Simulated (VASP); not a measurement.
Here is a VASP 6.6.1 calculation.

File INCAR:

```
PREC = Accurate
ENCUT = 500
EDIFF = 1E-6
ISMEAR = -1
SIGMA = 0.05
LREAL = F
LASPH = T
NELM = 120
ALGO = Normal
ISIF = 2
LWAVE = F
LCHARG = F
GGA = PE
NBANDS = 30
GGA_COMPAT = F
```

Contents of KPOINTS:

```
Automatic mesh
0
Gamma
  6 6 6
```

File POSCAR:

```
In3As
1.0
    4.6947691951      0.0000000000      0.0000000000
    0.0000000000      4.6947691951      0.0000000000
    0.0000000000      0.0000000000      4.6947691951
In As
3 1
Direct
    0.5000000000      0.5000000000      0.0000000000
    0.5000000000      0.0000000000      0.5000000000
    0.0000000000      0.5000000000      0.5000000000
    0.0000000000      0.0000000000      0.0000000000
```

Potentials or basis: VASP PAW PBE potentials, release 64 (In_d, As).

Launch:

```console
$ cat potpaw_PBE.64/In_d/POTCAR potpaw_PBE.64/As/POTCAR > POTCAR
$ mpirun -np 1 vasp_std > vasp.out
```

Question: What does it give for the band gap on the k mesh?

Answer: Zero (bands 22 and 23 overlap by 3.75 eV).

Question: Predict the pressure.

Answer: 0.0 GPa.

Caveat: spin-orbit coupling is left out, which moves the levels of the heavy elements.

The PBE single point behind this (4 atoms in its input) took 39 s (wall time) on one MPI rank of Intel Xeon 8481C. The host was shared with other jobs.
